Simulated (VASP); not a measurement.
# TiAl (P-6m2) in VASP: notebook

TiAl is run at these levels: r2SCAN; tasks: single point.

All numbers are computed with VASP 6.6.1; they aren't measurements. Logs are shortened: lines on timing, memory, paths and dates and some standing lists are left out, and cuts for length are marked.

### 1 The cell of the first run

The structure is hexagonal, space group P-6m2 (No. 187). The conventional cell has a = 3.027 Å, b = 3.027 Å, c = 4.198 Å, α = 90.00°, β = 90.00°, γ = 120.00°. Ti (site symmetry -6m2) has 6 Al at 2.73 Å and 6 Ti at 3.03 Å within 3.6 Å. Within 3.6 Å of Al (site symmetry -6m2) lie 6 Ti at 2.73 Å and 6 Al at 3.03 Å.

### 2 Single point, r2SCAN

POSCAR reads:

```
TiAl
1.0
    3.0268746698      0.0000000000      0.0000000000
   -1.5134373349      2.6213503582      0.0000000000
    0.0000000000      0.0000000000      4.1977239328
Ti Al
1 1
Direct
    0.0000000000      0.0000000000      0.0000000000
    0.3333333333      0.6666666667      0.5000000000
```

INCAR.step1 reads:

```
ALGO = Normal ; EDIFF = 1E-4
ENCUT = 520 ; GGA = PE
ISMEAR = 0 ; LASPH = T
LCHARG = F ; LREAL = F
LWAVE = T ; NBANDS = 14
NELM = 100 ; PREC = Accurate
SIGMA = 0.15
```

INCAR.step2 reads:

```
ALGO = Normal ; EDIFF = 1E-6
ENCUT = 520 ; ISIF = 2
ISMEAR = 0 ; ISTART = 1
LASPH = T ; LCHARG = F
LMIXTAU = T ; LREAL = F
LWAVE = F ; METAGGA = R2SCAN
NBANDS = 14 ; NELM = 100
PREC = Accurate ; SIGMA = 0.15
```

KPOINTS reads:

```
k-points
0
Gamma
  24 24 12
```

Potentials or basis: VASP PAW PBE potentials, release 64 (Ti_sv, Al).

Run with:

```sh
cat potpaw_PBE.64/Ti_sv/POTCAR potpaw_PBE.64/Al/POTCAR > POTCAR
cp INCAR.step1 INCAR
mpirun -np 1 vasp_std > vasp.out
cp INCAR.step2 INCAR
mpirun -np 1 vasp_std > vasp.out
```

OUTCAR:

```text
EDIFF = 1E-6
   ENCUT = 520
   ISIF = 2
   ISMEAR = 0
   ISTART = 1
   LASPH = T
   LREAL = F
   METAGGA = R2SCAN
   NELM = 100
   PREC = Accurate

 ion  position               nearest neighbor table
   1  0.000  0.000  0.000-   2 2.73   2 2.73   2 2.73   2 2.73   2 2.73   2 2.73
   2  0.333  0.667  0.500-   1 2.73   1 2.73   1 2.73   1 2.73   1 2.73   1 2.73

  LATTYP: Found a hexagonal cell.
 ALAT       =     3.0268746698
 C/A-ratio  =     1.3868178867

  Lattice vectors:

 A1 = (   3.0268746698,   0.0000000000,   0.0000000000)
 A2 = (  -1.5134373349,   2.6213503582,   0.0000000000)
 A3 = (   0.0000000000,   0.0000000000,   4.1977239328)

Analysis of symmetry for initial positions (statically):
=====================================================================
 Subroutine PRICEL returns:
 Original cell was already a primitive cell.

 Routine SETGRP: Setting up the symmetry group for a
 hexagonal supercell.

 Subroutine GETGRP returns: Found 12 space group operations
 (whereof 12 operations were pure point group operations)
 out of a pool of 24 trial point group operations.

The static configuration has the point symmetry D_3h.

Analysis of symmetry for dynamics (positions and initial velocities):
=====================================================================
 Subroutine PRICEL returns:
 Original cell was already a primitive cell.

 Routine SETGRP: Setting up the symmetry group for a
 hexagonal supercell.

 Subroutine GETGRP returns: Found 12 space group operations
 (whereof 12 operations were pure point group operations)
 out of a pool of 24 trial point group operations.

The dynamic configuration has the point symmetry D_3h.

 Subroutine INISYM returns: Found 12 space group operations
 (whereof 12 operations are pure point group operations),
 and found     1 'primitive' translations

----------------------------------------------------------------------------------------

                                     Primitive cell

  volume of cell :      33.3068

  direct lattice vectors                    reciprocal lattice vectors
     3.026874670  0.000000000  0.000000000     0.330373771  0.190741386  0.000000000
    -1.513437335  2.621350358  0.000000000     0.000000000  0.381482772  0.000000000
     0.000000000  0.000000000  4.197723933     0.000000000  0.000000000  0.238224337

  length of vectors
     3.026874670  3.026874670  4.197723933     0.381482772  0.381482772  0.238224337

  position of ions in fractional coordinates (direct lattice)
     0.000000000  0.000000000  0.000000000
     0.333333333  0.666666667  0.500000000

  ion indices of the primitive-cell ions
   primitive index   ion index
                 1           1
                 2           2

----------------------------------------------------------------------------------------

 KPOINTS: k-points

Automatic generation of k-mesh.
 Grid dimensions read from file:
 generate k-points for:   24   24   12

 Generating k-lattice:

  Cartesian coordinates                     Fractional coordinates (reciprocal lattice)
     0.013765574  0.007947558  0.000000000     0.041666667  0.000000000  0.000000000
     0.000000000  0.015895115  0.000000000     0.000000000  0.041666667  0.000000000
     0.000000000  0.000000000  0.019852028     0.000000000  0.000000000  0.083333333

  Length of vectors
     0.015895115  0.015895115  0.019852028

  Shift w.r.t. Gamma in fractional coordinates (k-lattice)
     0.000000000  0.000000000  0.000000000

 Subroutine IBZKPT returns following result:
 ===========================================

 Found    427 irreducible k-points:

 Following reciprocal coordinates:
            Coordinates               Weight
  0.000000  0.000000  0.000000      1.000000
  0.041667  0.000000  0.000000      6.000000
  0.083333  0.000000  0.000000      6.000000
  0.125000  0.000000  0.000000      6.000000
  0.166667  0.000000  0.000000      6.000000
  0.208333  0.000000  0.000000      6.000000
[... 16 lines left out ...]
  0.416667  0.041667  0.000000     12.000000
  0.458333  0.041667  0.000000     12.000000
 [... further k-points ...]
   k-points           NKPTS =    427   k-points in BZ     NKDIM =    427   number of bands    NBANDS=     14
   number of dos      NEDOS =    301   number of ions     NIONS =      2
   total plane-waves  NPLWV =  18432
   dimension x,y,z NGX =    24 NGY =   24 NGZ =   32
   dimension x,y,z NGXF=    48 NGYF=   48 NGZF=   64
   ions per type =               1   1
   NGX,Y,Z   is equivalent  to a cutoff of  13.18, 13.18, 12.67 a.u.
   NGXF,Y,Z  is equivalent  to a cutoff of  26.36, 26.36, 25.35 a.u.
 SYSTEM =  unknown system
   PREC   = accura    normal or accurate (medium, high low for compatibility)
   ISTART =      1    job   : 0-new  1-cont  2-samecut
   ICHARG =      0    charge: 1-file 2-atom 10-const
   ISPIN  =      1    spin polarized calculation?
   LNONCOLLINEAR =      F non collinear calculations
   LSORBIT =      F    spin-orbit coupling
   LASPH  =      T    aspherical Exc in radial PAW
   ENCUT  =  520.0 eV  38.22 Ry    6.18 a.u.   5.63  5.63  7.80*2*pi/ulx,y,z
   NELM   =    100;   NELMIN=  2; NELMDL=  0     # of ELM steps
   EDIFF  = 0.1E-05   stopping-criterion for ELM
   LREAL  =      F    real-space projection
   EDIFFG = 0.1E-04   stopping-criterion for IOM
   NSW    =      0    number of steps for IOM
   IBRION =     -1    ionic relax: 0-MD 1-quasi-New 2-CG
   NFREE  =      0    steps in history (QN), initial steepest desc. (CG)
   ISIF   =      2    stress and relaxation
   ISYM   =      2    0-nonsym 1-usesym 2-fastsym
   POTIM  = 0.5000    time-step for ionic-motion
   TEBEG  =    0.0;   TEEND  =   0.0 temperature during run
   PSTRESS=    0.0 pullay stress
   NELECT =      15.0000    total number of electrons
   NUPDOWN=      -1.0000    fix difference up-down
   EMIN   =  10.00;   EMAX   =-10.00  energy-range for DOS
   EFERMI =   0.00;   METHOD = LEGACY
   ISMEAR =     0;   SIGMA  =   0.15  broadening in eV -4-tet -1-fermi 0-gaus
   EFERMI_NEDOS =   21; number of points for ismear=-14 and -15
   IALGO  =     38    algorithm
   IMIX   =      4    mixing-type and parameters
     AMIX     =   0.40;   BMIX     =  1.00
     AMIX_MAG =   1.60;   BMIX_MAG =  1.00
  volume/ion in A,a.u.               =      16.65       112.38
  Fermi-wavevector in a.u.,A,eV,Ry     =   1.254857  2.371335 21.424622  1.574665
  Thomas-Fermi vector in A             =   2.388641
   LORBIT       =      0    0 simple, 1 ext, 2 COOP (PROOUT), +10 PAW based schemes
   METAGGA = R2SCAN    functional components
   LHFCALC =     F    Hartree Fock is set to
   AEXX    =    0.0000 exact exchange contribution
   IVDW    =     0    specifies the selected vdW correction
   LEPSILON=     F    determine dielectric tensor
   LRPA    =     F    only Hartree local field effects (RPA)
 non-spin polarized calculation
 Gauss-broadening in eV      SIGMA  =   0.15
  energy-cutoff  :      520.00
  volume of cell :       33.31
 maximum number of plane-waves:       921
 NGX is ok and might be reduce to    24

 number of electron      14.9999997 magnetization

 Free energy of the ion-electron system (eV)
  ---------------------------------------------------
  ext. energy  EPLUGINS =         0.00000000
  ---------------------------------------------------
  free energy    TOTEN  =       -20.03917039 eV

  energy without entropy =      -20.01077587  energy(sigma->0) =      -20.02497313

 E-fermi :   7.7498     XC(G=0): -11.7471

 val. band max:        7.7493515710   @ k =   0.4167   0.0000   0.5000
 cond. band min:       7.7500272130   @ k =   0.2917   0.0000   0.2500
 fundamental gap:      0.0006756420
 Fermi energy:         7.7497765386

 k-point     1 :       0.0000    0.0000    0.0000
  band No.  band energies     occupation
      1     -51.2021      2.00000
      2     -26.4980      2.00000
      3     -26.1718      2.00000
      4     -26.1717      2.00000
      5      -1.4230      2.00000
      6       5.9315      2.00000
      7       7.2092      2.00000
      8       8.9797      0.00000
      9       8.9797      0.00000
     10      10.2564      0.00000
     11      10.2564      0.00000
     12      13.8993      0.00000
     13      19.5753      0.00000
     14      19.5753      0.00000

 k-point     2 :       0.0417    0.0000    0.0000
  band No.  band energies     occupation
      1     -51.2012      2.00000
      2     -26.4970      2.00000
      3     -26.1781      2.00000
      4     -26.1732      2.00000
      5      -1.3814      2.00000
      6       5.9664      2.00000
      7       7.1873      2.00000
      8       8.9354      0.00000
      9       9.0101      0.00000
     10      10.2450      0.00000
     11      10.3022      0.00000
     12      13.8995      0.00000
     13      18.9486      0.00000
     14      19.1902      0.00000

 k-point     3 :       0.0833    0.0000    0.0000
  band No.  band energies     occupation
      1     -51.1986      2.00000
      2     -26.4940      2.00000
      3     -26.1970      2.00000
      4     -26.1775      2.00000
      5      -1.2571      2.00000
      6       6.0682      2.00000
      7       7.1263      2.00000
      8       8.8076      0.00000
      9       9.1003      0.00000
     10      10.2116      0.00000
     11      10.4345      0.00000
     12      13.8974      0.00000
     13      17.8028      0.00000
     14      18.5486      0.00000
[... 324 lines left out ...]
 k-point    23 :       0.4167    0.0417    0.0000
  band No.  band energies     occupation
      1     -51.1509      2.00000
      2     -26.5247      2.00000
      3     -26.4406      2.00000
      4     -26.2578      2.00000
      5       2.7726      2.00000
      6       5.1676      2.00000
      7       6.4766      2.00000
      8       6.9959      2.00000
      9       9.5852      0.00000
     10      11.1824      0.00000
     11      12.0951      0.00000
     12      12.9749      0.00000
     13      14.1619      0.00000
     14      14.6410      0.00000

 k-point    24 :       0.4583    0.0417    0.0000
  band No.  band energies     occupation
      1     -51.1491      2.00000
      2     -26.5367      2.00000
      3     -26.4387      2.00000
      4     -26.2607      2.00000
      5       3.4187      2.00000
      6       4.5115      2.00000
      7       6.4619      2.00000
      8       6.9489      2.00000
      9       9.5627      0.00000
     10      11.3076      0.00000
     11      12.1716      0.00000
     12      13.1055      0.00000
     13      14.1023      0.00000
     14      14.6075      0.00000

 [... further k-points ...]

------------------------ aborting loop because EDIFF is reached ----------------------------------------

  FORCE on cell =-STRESS in cart. coord.  units (eV):
  Direction    XX          YY          ZZ          XY          YZ          ZX
  --------------------------------------------------------------------------------------
  -------------------------------------------------------------------------------------
  Total       -0.8736305     -0.8736305      3.1972833      0.0000000      0.0000000      0.0000000
  in kB      -42.0247373    -42.0247373    153.8007009      0.0000000      0.0000000      0.0000000
  external PRESSURE =      23.2504088 kB  Pullay stress =       0.0000000 kB

 VOLUME and BASIS-vectors are now :
 -----------------------------------------------------------------------------
  energy-cutoff  :      520.00
  volume of cell :       33.31
      direct lattice vectors                 reciprocal lattice vectors
     3.026874670  0.000000000  0.000000000     0.330373771  0.190741386  0.000000000
    -1.513437335  2.621350358  0.000000000     0.000000000  0.381482772  0.000000000
     0.000000000  0.000000000  4.197723933     0.000000000  0.000000000  0.238224337

 POSITION                                       TOTAL-FORCE (eV/Angst)
 -----------------------------------------------------------------------------------
      0.00000      0.00000      0.00000        -0.000000      0.000000      0.000000
     -0.00000      1.74757      2.09886         0.000000      0.000000      0.000000
 -----------------------------------------------------------------------------------
    total drift:                                0.000001     -0.000000      0.000000

  FREE ENERGIE OF THE ION-ELECTRON SYSTEM (eV)
  ---------------------------------------------------
  free  energy   TOTEN  =       -20.0391703926 eV

  energy  without entropy=      -20.0107758713  energy(sigma->0) =      -20.02497313
```

Wall time 10 min (1 thread of Intel Xeon 8259CL, shared host); peak memory 0.32 GiB.

What came out:

* Free energy: -20.0392 eV
* Pressure: 2.3 GPa
* Band gap on the k mesh: zero (an odd number of electrons rules out a gap without spin polarisation)

Stress tensor (GPa, compression positive):
```
-4.20  0.00  0.00
 0.00 -4.20  0.00
 0.00  0.00 15.38
```

Caveat: the stress differs along the axes, from -4 to 15 GPa; the PAW data sets were made with another functional, which shifts forces and pressure a little.

### 3 Single point, r2SCAN

POSCAR reads:

```
TiAl
1.0
    2.6981970652      0.0000000000      0.0000000000
   -1.3490985326      2.3367072029      0.0000000000
    0.0000000000      0.0000000000      5.2826935789
Ti Al
1 1
Direct
    0.0000000000      0.0000000000      0.0000000000
    0.3333333333      0.6666666667      0.5000000000
```

INCAR.step1 reads:

```
  PREC = Accurate
  ENCUT = 520
  ISMEAR = 0
  SIGMA = 0.15
  LREAL = F
  LASPH = T
  NELM = 100
  NBANDS = 14
  GGA = PE
  ALGO = Normal
  EDIFF = 1E-4
  LWAVE = T
  LCHARG = F
```

INCAR.step2 reads:

```
  PREC = Accurate
  ENCUT = 520
  EDIFF = 1E-6
  ISMEAR = 0
  SIGMA = 0.15
  LREAL = F
  LASPH = T
  NELM = 100
  ALGO = Normal
  ISIF = 2
  LWAVE = F
  LCHARG = T
  METAGGA = R2SCAN
  LMIXTAU = T
  LELF = T
  LVHAR = T
  NBANDS = 14
  ISTART = 1
```

KPOINTS reads:

```
regular mesh
0
Gamma
  24 24 12
```

Potentials or basis: VASP PAW PBE potentials, release 64 (Ti_sv, Al).

Run with:

```sh
cat potpaw_PBE.64/Ti_sv/POTCAR potpaw_PBE.64/Al/POTCAR > POTCAR
cp INCAR.step1 INCAR
mpirun -np 1 vasp_std > vasp.out
cp INCAR.step2 INCAR
mpirun -np 1 vasp_std > vasp.out
```

It took 13 min on 1 thread of Intel Xeon 8259CL, shared host; peak memory 0.32 GiB.

It converged, with:

- Free energy: -19.7892 eV
- Pressure: 0.9 GPa
- Band gap on the k mesh: zero (an odd number of electrons rules out a gap without spin polarisation)

Stress tensor (GPa, compression positive):
```
 12.67   0.00   0.00
  0.00  12.67   0.00
  0.00   0.00 -22.61
```

Levels at points of the mesh, in eV from the Fermi level:
```csv
k point,band 4,band 5,band 6,band 7,band 8,band 9,band 10,band 11
"(0.00, 0.00, 0.00)",-33.60,-10.04,-3.55,-3.43,1.33,1.33,1.95,3.44
"(0.50, 0.00, 0.00)",-33.83,-3.86,-2.66,-1.82,-1.65,2.67,3.52,3.53
"(0.00, 0.00, 0.50)",-33.60,-9.54,-6.09,-1.64,1.33,1.33,3.42,3.42
"(0.50, 0.00, 0.50)",-33.83,-3.73,-2.81,-2.30,0.71,0.91,1.65,2.62
```

Caveat: the stress differs along the axes, from -23 to 13 GPa; the PAW data sets were made with another functional, which shifts forces and pressure a little.
